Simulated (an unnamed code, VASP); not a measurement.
As: VASP beside the unnamed code

```
As
1.0
     0.00000    2.08569    2.08569
     2.08569    0.00000    2.08569
     2.08569    2.08569    0.00000
As
1
Direct
  0.00000 0.00000 0.00000
```

Alike in both runs: functional LDA; k mesh 13 × 13 × 13; occupations fermi-dirac, width 0.1 eV; no spin polarisation.

The unnamed code relaxed the structure, and its values are those at the end. VASP's run is a single point on that final structure, the one shown.

```csv
,VASP,unnamed code
version,VASP 6.6.1,unnamed code
potentials or method,"VASP PAW LDA potentials, release 64 (As), cutoff 520 eV","plane waves (420 eV) with PAW, scalar-relativistic"
valence electrons in the cell,5,15
```

```tsv
	VASP	unnamed code	unnamed code less VASP
pressure (GPa)	0.3	0.0	-0.26
```

LDA's correlation is that of Perdew and Zunger in VASP and of Perdew and Wang (1992) in the unnamed code. VASP's potentials hold 5 valence electrons a cell and the unnamed code's 15, so a difference there can come from the potentials and not from the codes.

Time and hardware:

|  | VASP | unnamed code |
| --- | --- | --- |
| wall time | not given | 2.5 s |
| run on | 1 core | 2 threads |
| processor | Intel Xeon 8259CL | Arm Neoverse V1 |
| launch command | `mpirun -np 1 vasp_std > vasp.out` | not recorded |

Each run was timed once on a shared host, so it is rough. The unnamed code's time covers its whole relaxation, of 4 steps. The unnamed code was a development build.
